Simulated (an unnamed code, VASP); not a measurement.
One calculation of BN, two programs

```
B N
1.0
     2.76207    0.00000    0.00000
    -1.38104    2.15498    0.00000
     0.00000    0.00000    5.78079
B N
2 2
Cartesian
  0.0000 1.5279 1.4452
  1.3810 0.6270 4.3356
  0.0000 1.3288 4.3356
  1.3810 0.8262 1.4452
```

Change from the starting cell: normal strain along x +0.1100, normal strain along z -0.1100.

Alike in both runs: functional LDA; k mesh 12 × 12 × 4; occupations gaussian, width 0.05 eV; no spin polarisation.

The unnamed code relaxed the structure, and its values are those at the end. VASP's run is a single point on that final structure, the one shown.

```csv
,VASP,unnamed code
version,VASP 6.6.1,unnamed code
potentials or method,"VASP PAW LDA potentials, release 64 (B, N), cutoff 520 eV","scalar-relativistic, plane waves, PAW"
valence electrons in the cell,16,16
```

```tsv
	VASP	unnamed code	unnamed code less VASP
gap on the k mesh at the Fermi level (eV)	3.27	3.28	+0.009
least direct gap on the mesh (eV)	3.28	3.29	+0.008
pressure (GPa)	-31.3	-31.7	-0.45
rms of the force components (eV/Å)	0.010	0.001	-0.0090
```

LDA's correlation is that of Perdew and Zunger in VASP and of Perdew and Wang (1992) in the unnamed code. Both programs put the cell under strong tension, so it lies far from rest at this level. The unnamed code's warnings: stress scf threshold loose.

Noted on VASP's run: the cell as given lies far from equilibrium.

Time and hardware:

- unnamed code: 9.8 s of wall time on 1 thread of an Intel Xeon 6975P-C (Granite Rapids), started by `dft run input.yaml --threads 1 --pin off --max-ram 2048MiB --backend cpu --events-out ev --progress --plain --runs-dir out`.

Each run was timed once on a host shared with other jobs, which can slow it. The unnamed code's time covers its whole relaxation, of 5 steps. The unnamed code was a development build. These times show the scale of the cost.
